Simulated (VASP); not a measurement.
# MgF2 in VASP: further runs, part 2 of 2

VASP 6.6.1. Earlier steps stand in the parts before.

### Step 3. Single point, PBE

This run uses another cell than the first one, of 10.41 Å³/atom, 0.995 times its volume.

INCAR

```
SYSTEM = MgF2
PREC = Accurate ; ENCUT = 600
EDIFF = 1E-6 ; ISMEAR = 0
SIGMA = 0.15 ; LREAL = .False.
LASPH = .True. ; NELM = 120
ALGO = Normal ; ISIF = 2
LWAVE = .False. ; LCHARG = .True.
GGA = PE ; LELF = .True.
LVHAR = .True. ; NBANDS = 15
GGA_COMPAT = .False.
```

KPOINTS

```
regular mesh
0
Gamma
  5 5 5
  0 0 0
```

POSCAR

```
MgF2
1.0
    0.0000000000      2.4992184201      2.4992184201
    2.4992184201      0.0000000000      2.4992184201
    2.4992184201      2.4992184201      0.0000000000
Mg F
1 2
Direct
    0.0000000000      0.0000000000      0.0000000000
    0.2500000000      0.2500000000      0.2500000000
    0.7500000000      0.7500000000      0.7500000000
```

Potentials or basis: VASP PAW PBE potentials, release 64 (Mg, F).

The run is started by

```console
cat potpaw_PBE.64/Mg/POTCAR potpaw_PBE.64/F/POTCAR > POTCAR
mpirun -np 1 vasp_std > vasp.out
```

OUTCAR:

```text
SYSTEM = MgF2
   PREC = Accurate
   ENCUT = 600
   EDIFF = 1E-6
   ISMEAR = 0
   LREAL = .False.
   LASPH = .True.
   NELM = 120
   ISIF = 2
   GGA = PE

 ion  position               nearest neighbor table
   1  0.000  0.000  0.000-   3 2.16   3 2.16   3 2.16   2 2.16   3 2.16   2 2.16   2 2.16   2 2.16

   2  0.250  0.250  0.250-   1 2.16   1 2.16   1 2.16   1 2.16
   3  0.750  0.750  0.750-   1 2.16   1 2.16   1 2.16   1 2.16

  LATTYP: Found a face centered cubic cell.
 ALAT       =     4.9984368402

  Lattice vectors:

 A1 = (   0.0000000000,   2.4992184201,   2.4992184201)
 A2 = (   2.4992184201,   0.0000000000,   2.4992184201)
 A3 = (   2.4992184201,   2.4992184201,   0.0000000000)

Analysis of symmetry for initial positions (statically):
=====================================================================
 Subroutine PRICEL returns:
 Original cell was already a primitive cell.

 Routine SETGRP: Setting up the symmetry group for a
 face centered cubic supercell.

 Subroutine GETGRP returns: Found 48 space group operations
 (whereof 48 operations were pure point group operations)
 out of a pool of 48 trial point group operations.

[... 164 lines left out ...]
      7      -0.7520      2.00000
      8      -0.7520      2.00000
      9       6.0308      0.00000
     10      14.6061      0.00000
     11      14.6061      0.00000
     12      14.6061      0.00000
     13      18.2078      0.00000
     14      18.2078      0.00000
[... 149 lines left out ...]
      2     -20.2351      2.00000
      3      -3.9120      2.00000
      4      -3.7188      2.00000
      5      -2.4104      2.00000
      6      -1.6338      2.00000
      7      -0.5305      2.00000
      8      -0.3608      2.00000
      9      11.2673      0.00000
     10      12.0755      0.00000
     11      14.5976      0.00000
     12      14.8892      0.00000
     13      17.7883      0.00000
     14      19.4145      0.00000
     15      21.9089      0.00000

------------------------ aborting loop because EDIFF is reached ----------------------------------------

  FORCE on cell =-STRESS in cart. coord.  units (eV):
  Direction    XX          YY          ZZ          XY          YZ          ZX
  --------------------------------------------------------------------------------------
  -------------------------------------------------------------------------------------
  Total       -0.2122727     -0.2122727     -0.2122727      0.0000000     -0.0000000      0.0000000
  in kB      -10.8933637    -10.8933637    -10.8933637      0.0000000     -0.0000000      0.0000000
  external PRESSURE =     -10.8933637 kB  Pullay stress =       0.0000000 kB

 VOLUME and BASIS-vectors are now :
 -----------------------------------------------------------------------------
  energy-cutoff  :      600.00
  volume of cell :       31.22
      direct lattice vectors                 reciprocal lattice vectors
     0.000000000  2.499218420  2.499218420    -0.200062546  0.200062546  0.200062546
     2.499218420  0.000000000  2.499218420     0.200062546 -0.200062546  0.200062546
     2.499218420  2.499218420  0.000000000     0.200062546  0.200062546 -0.200062546

 POSITION                                       TOTAL-FORCE (eV/Angst)
 -----------------------------------------------------------------------------------
      0.00000      0.00000      0.00000         0.000000     -0.000000      0.000000
      1.24961      1.24961      1.24961        -0.000000     -0.000000      0.000000
      3.74883      3.74883      3.74883         0.000000      0.000000     -0.000000
 -----------------------------------------------------------------------------------
    total drift:                                0.000000      0.000000      0.000000

  FREE ENERGIE OF THE ION-ELECTRON SYSTEM (eV)
  ---------------------------------------------------
  free  energy   TOTEN  =       -15.2910337004 eV

  energy  without entropy=      -15.2910337004  energy(sigma->0) =      -15.29103370
```

OSZICAR:

```text
N       E                     dE             d eps       ncg     rms          rms(c)
DAV:   1     0.700625435871E+02    0.70063E+02   -0.96618E+03   324   0.111E+03
DAV:   2    -0.141699443219E+02   -0.84232E+02   -0.80558E+02   370   0.250E+02
DAV:   3    -0.166619651884E+02   -0.24920E+01   -0.24884E+01   349   0.391E+01
DAV:   4    -0.166710931650E+02   -0.91280E-02   -0.91277E-02   398   0.273E+00
DAV:   5    -0.166711322583E+02   -0.39093E-04   -0.39093E-04   356   0.172E-01    0.706E+00
DAV:   6    -0.152980047469E+02    0.13731E+01   -0.32217E+00   349   0.170E+01    0.208E+00
DAV:   7    -0.152865804051E+02    0.11424E-01   -0.43606E-02   335   0.173E+00    0.134E+00
DAV:   8    -0.152906091675E+02   -0.40288E-02   -0.31349E-02   314   0.205E+00    0.194E-01
DAV:   9    -0.152907242043E+02   -0.11504E-03   -0.15356E-03   377   0.361E-01    0.665E-02
DAV:  10    -0.152910310981E+02   -0.30689E-03   -0.26553E-04   342   0.144E-01    0.156E-02
DAV:  11    -0.152910331155E+02   -0.20174E-05   -0.95781E-06   328   0.285E-02    0.345E-03
DAV:  12    -0.152910337004E+02   -0.58490E-06   -0.12559E-06   334   0.906E-03
   1 F= -.15291034E+02 E0= -.15291034E+02  d E =-.754900E-12
```

It took 10 s on 1 thread of Intel Xeon Platinum 8375C at 2.90GHz (Ice Lake), shared host; peak memory 0.15 GiB.

Results:

- Free energy: -15.2910 eV
- Pressure: -1.1 GPa
- Band gap on the k mesh: 6.21 eV, indirect (least direct gap 6.78 eV)

Caveat: the k points lie up to 0.44 Å⁻¹ apart.

### Step 4. Single point, PBE

This run uses another cell than the first one, of 10.41 Å³/atom, 0.995 times its volume.

INCAR

```
ALGO     = Normal         # electronic algorithm
EDIFF    = 1E-6           # SCF threshold, eV
ENCUT    = 600            # plane-wave cutoff, eV
GGA      = PE             # functional
GGA_COMPAT= False        
ISIF     = 2              # what is computed and relaxed
ISMEAR   = 0              # smearing method
LASPH    = True           # aspherical terms in the spheres
LCHARG   = False          # write CHGCAR
LREAL    = False          # projectors in reciprocal space
LWAVE    = False          # write WAVECAR
NBANDS   = 15             # bands
NELM     = 120            # most SCF steps
PREC     = Accurate       # precision mode
SIGMA    = 0.1            # smearing width, eV
```

KPOINTS

```
k-points
0
Gamma
  6 6 6
```

POSCAR is that of step 3.

The run is started by

```console
cat potpaw_PBE.64/Mg/POTCAR potpaw_PBE.64/F/POTCAR > POTCAR
mpirun -np 1 vasp_std > vasp.out
```

Run time: 15 s. Hardware: 1 thread of Intel Xeon Platinum 8375C at 2.90GHz (Ice Lake), shared host; peak memory 0.15 GiB.

It converged, with:

- Free energy: -15.2909 eV
- Pressure: -1.1 GPa
- Band gap on the k mesh: 6.15 eV, indirect (least direct gap 6.78 eV)

Levels at points of the mesh, in eV from the valence-band top:
```tsv
k point	band 6	band 7	band 8	band 9	band 10	band 11
(0.00, 0.00, 0.00)	-0.64	-0.64	-0.64	6.15	14.72	14.72
(0.50, 0.00, 0.00)	-1.82	-1.79	-1.79	11.05	11.20	17.24
(0.50, 0.50, 0.00)	-0.33	-0.33	0.00	11.30	12.12	12.76
```

A k mesh can miss the band edges. Expect the measured gap to be larger: semilocal functionals such as PBE lack the derivative discontinuity.

### Step 5. Single point, PBE

INCAR

```
SYSTEM = MgF2
ALGO = Normal
EDIFF = 1E-6
ENCUT = 600
GGA = PE
GGA_COMPAT = .False.
ISIF = 2
ISMEAR = 0
LASPH = .True.
LCHARG = .True.
LELF = .True.
LREAL = .False.
LVHAR = .True.
LWAVE = .False.
NBANDS = 15
NELM = 120
PREC = Accurate
SIGMA = 0.15
```

KPOINTS

```
k-points
0
Gamma
  5 5 5
  0 0 0
```

POSCAR

```
MgF2
1.0
   -1.7697383006      1.7697383006      2.5063752223
    1.7697383006     -1.7697383006      2.5063752223
    1.7697383006      1.7697383006     -2.5063752223
Mg F
1 2
Direct
    0.2369626482      0.2369626482      0.0000000000
    0.9819867159      0.4819867159      0.5000000000
    0.4819867159      0.9819867159      0.5000000000
```

The run is started by

```console
cat potpaw_PBE.64/Mg/POTCAR potpaw_PBE.64/F/POTCAR > POTCAR
mpirun -np 1 vasp_std > vasp.out
```

Wall time 15 s (1 thread of Intel Xeon Platinum 8375C at 2.90GHz (Ice Lake), shared host); peak memory 0.16 GiB.

Results (log left out):

* Free energy: -15.2891 eV
* Pressure: -1.6 GPa
* Largest force: 0.067 eV/Å
* Band gap on the k mesh: 6.17 eV, indirect (least direct gap 6.74 eV)

Forces on the atoms (eV/Å):
```
Mg   0.000  0.000 -0.067
F    0.000  0.000  0.034
F    0.000  0.000  0.034
```

Stress tensor (GPa, compression positive):
```
-1.52  0.00  0.00
 0.00 -1.52  0.00
 0.00  0.00 -1.87
```

Levels at points of the mesh, in eV from the valence-band top:
```csv
k point,band 4,band 5,band 6,band 7,band 8,band 9,band 10,band 11,band 12,band 13
"(0.00, 0.00, 0.00)",-2.49,-2.48,-0.58,-0.57,-0.57,6.17,14.74,14.74,14.75,18.34
```

Caveat: the k points lie up to 0.50 Å⁻¹ apart. A k mesh can miss the band edges.

### Step 6. Summary

```csv
cell,k mesh,smearing,gap on the mesh (eV),pressure (GPa)
"a = 3.541 Å, angles 60.0°, 3 atoms",4 × 4 × 4,gaussian 0.15 eV,6.11,-1.6
"a = 3.534 Å, angles 60.0°, 3 atoms",5 × 5 × 5,gaussian 0.15 eV,6.21,-1.1
"a = 3.534 Å, angles 60.0°, 3 atoms",6 × 6 × 6,gaussian 0.1 eV,6.15,-1.1
"a = 3.542 Å, angles 120.0, 120.0, 89.9°, 3 atoms",5 × 5 × 5,gaussian 0.15 eV,6.17,-1.6
```

Alike in all rows: task single point; level PBE; potentials or basis VASP PAW PBE potentials, release 64 (Mg, F); no spin polarisation; cutoff (eV) 600.

Caveats: some runs use coarse meshes.

Total energies depend on the potentials used, so only differences within one code and one set of settings carry meaning.
